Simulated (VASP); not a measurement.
Set up this calculation in VASP 6.6.1, as the native input.

- Task: single point
- Functional: PBE
- Potentials or basis: VASP PAW PBE potentials, release 64 (Bi_d, Te)
- Cutoff: 520 eV
- k mesh: 12 × 12 × 12
- Occupations: gaussian, width 0.01 eV
- Spin: no spin polarisation
- Dipole correction: no
- Further INCAR settings: ALGO = Normal; EDIFF = 1e-06; NBANDS = 48

The structure of Bi4Te3 lies in POSCAR:

```
Bi4Te3
1.0
    2.2535919224      1.3011119030     14.3367928325
   -2.2535919224      1.3011119030     14.3367928325
    0.0000000000     -2.6022238061     14.3367928325
Bi Te
4 3
Direct
    0.7134743211      0.7134743211      0.7134743211
    0.2865256789      0.2865256789      0.2865256789
    0.1473652495      0.1473652495      0.1473652495
    0.8526347505      0.8526347505      0.8526347505
    0.0000000000      0.0000000000      0.0000000000
    0.4197801033      0.4197801033      0.4197801033
    0.5802198967      0.5802198967      0.5802198967
```

The input as run:

INCAR

```
SYSTEM = Bi4Te3
PREC = Accurate
ENCUT = 520
EDIFF = 1E-6
ISMEAR = 0
SIGMA = 0.01
LREAL = .False.
LASPH = .True.
NELM = 100
ALGO = Normal
ISIF = 2
LWAVE = .False.
LCHARG = .True.
GGA = PE
LVHAR = .True.
NBANDS = 48
KPAR = 4
```

KPOINTS

```
Automatic mesh
0
Gamma
  12 12 12
  0 0 0
```

Potentials or basis: VASP PAW PBE potentials, release 64 (Bi_d, Te).

Launch:

```console
$ cat potpaw_PBE.64/Bi_d/POTCAR potpaw_PBE.64/Te/POTCAR > POTCAR
$ mpirun -np 4 vasp_std > vasp.out
```

It gave:

```
Pressure               : 0.0 GPa
Largest force          : 0.010 eV/Å
Band gap on the k mesh : 0.19 eV (least direct gap 0.23 eV)
```

Caveat: spin-orbit coupling is left out, which moves the levels of the heavy elements.

Run time: 55 min on 4 MPI ranks on Intel(R) Xeon(R) 6975P-C (Granite Rapids), with other jobs on the host, peak memory 3.1 GiB a rank.
